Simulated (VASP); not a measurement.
A run of VASP 6.6.1:

Contents of POSCAR:

```
NaSbH6
1.0
    0.0000000000      3.7599010000      3.7599010000
    3.7599010000      0.0000000000      3.7599010000
    3.7599010000      3.7599010000      0.0000000000
Sb H Na
1 6 1
Direct
    0.0000000000      0.0000000000      0.0000000000
    0.7830000000      0.2170000000      0.2170000000
    0.2170000000      0.7830000000      0.2170000000
    0.2170000000      0.7830000000      0.7830000000
    0.7830000000      0.2170000000      0.7830000000
    0.2170000000      0.2170000000      0.7830000000
    0.7830000000      0.7830000000      0.2170000000
    0.5000000000      0.5000000000      0.5000000000
```

File INCAR.step1:

```
PREC     = Accurate       # precision mode
ENCUT    = 400            # plane-wave cutoff, eV
EDIFF    = 1E-6           # SCF threshold, eV
ISMEAR   = -1             # smearing method
SIGMA    = 0.1            # smearing width, eV
LREAL    = False          # projectors in reciprocal space
LASPH    = True           # aspherical terms in the spheres
NELM     = 120            # most SCF steps
ALGO     = Normal         # electronic algorithm
ISIF     = 2              # what is computed and relaxed
LWAVE    = False          # write WAVECAR
LCHARG   = True           # write CHGCAR
GGA      = PE             # functional
NBANDS   = 19             # bands
GGA_COMPAT= False        
NEDOS    = 2001           # points of the DOS
LORBIT   = 11             # projections on sites
```

The input KPOINTS.step1:

```
regular mesh
0
Gamma
  6 6 6
```

File INCAR.step2:

```
PREC     = Accurate       # precision mode
ENCUT    = 400            # plane-wave cutoff, eV
EDIFF    = 1E-6           # SCF threshold, eV
ISMEAR   = -5             # smearing method
SIGMA    = 0.1            # smearing width, eV
LREAL    = False          # projectors in reciprocal space
LASPH    = True           # aspherical terms in the spheres
NELM     = 120            # most SCF steps
ALGO     = Normal         # electronic algorithm
ISIF     = 2              # what is computed and relaxed
LWAVE    = False          # write WAVECAR
LCHARG   = False          # write CHGCAR
GGA      = PE             # functional
LORBIT   = 11             # projections on sites
NEDOS    = 2001           # points of the DOS
ICHARG   = 11             # starting density
GGA_COMPAT= False
```

Contents of KPOINTS.step2:

```
regular mesh
0
Gamma
  9 9 9
```

Potentials or basis: VASP PAW PBE potentials, release 64 (Sb, H, Na_pv).

The run is started by

```console
$ cat potpaw_PBE.64/Sb/POTCAR potpaw_PBE.64/H/POTCAR potpaw_PBE.64/Na_pv/POTCAR > POTCAR
$ cp INCAR.step1 INCAR
$ cp KPOINTS.step1 KPOINTS
$ mpirun -np 1 vasp_std > vasp.out
$ cp INCAR.step2 INCAR
$ cp KPOINTS.step2 KPOINTS
$ mpirun -np 1 vasp_std > vasp.out
```

Hardware: 1 thread of Intel(R) Xeon(R) Processor (Emerald Rapids), with other jobs on the host.

Question: How long does it take, and how much memory?

Answer: Wall time 53 s on 1 thread of Intel(R) Xeon(R) Processor (Emerald Rapids) (shared host), peak memory 0.21 GiB. Counts: k points 35.
